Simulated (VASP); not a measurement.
# TmH3: single point with PBE

Crystal: TmH3.

```
Tm H
1.0
     3.66205    0.00000    0.00000
     0.00000    3.66205    0.00000
     0.00000    0.00000    3.66205
Tm H
1 3
Direct
  0.00000 0.00000 0.00000
  0.50000 0.50000 0.00000
  0.50000 0.00000 0.50000
  0.00000 0.50000 0.50000
```

The cell was generated, and may not be a known phase.

```json
{
  "Program": "VASP 6.6.1",
  "Task": "single point",
  "Functional": "PBE",
  "Potentials or basis": "VASP PAW PBE potentials, release 64 (Tm_3, H), 4f in core",
  "Cutoff": "500 eV",
  "k mesh": "6 × 6 × 6",
  "Occupations": "gaussian, width 0.1 eV",
  "Spin": "no spin polarisation"
}
```

- Pressure: -17.1 GPa
- Band gap on the k mesh: zero (bands 6 and 7 overlap by 0.66 eV)

Levels at points of the mesh, in eV from the Fermi level:
```
           k point  band 4  band 5  band 6  band 7  band 8  band 9
(0.00, 0.00, 0.00)   -7.24   -1.91   -1.91    4.40    4.40    4.40
(0.50, 0.00, 0.00)   -4.62   -4.39    0.33    0.66    2.43    2.43
(0.50, 0.50, 0.00)   -3.81   -2.41   -2.41   -0.33    2.86    2.86
(0.50, 0.50, 0.50)   -3.25   -3.25   -3.25    4.52    4.52    4.52
```

It took 27 s on 1 thread of Intel Xeon 8259CL, on a shared host, peak memory 0.16 GiB.

Caveat: the cell stands under tension; spin-orbit coupling is left out, which moves the levels of the heavy elements; the 4f electrons are frozen in the core, so they carry no moment and show no levels. Spin polarisation is off, so any magnetic state and its effect on volume and gap are missing.
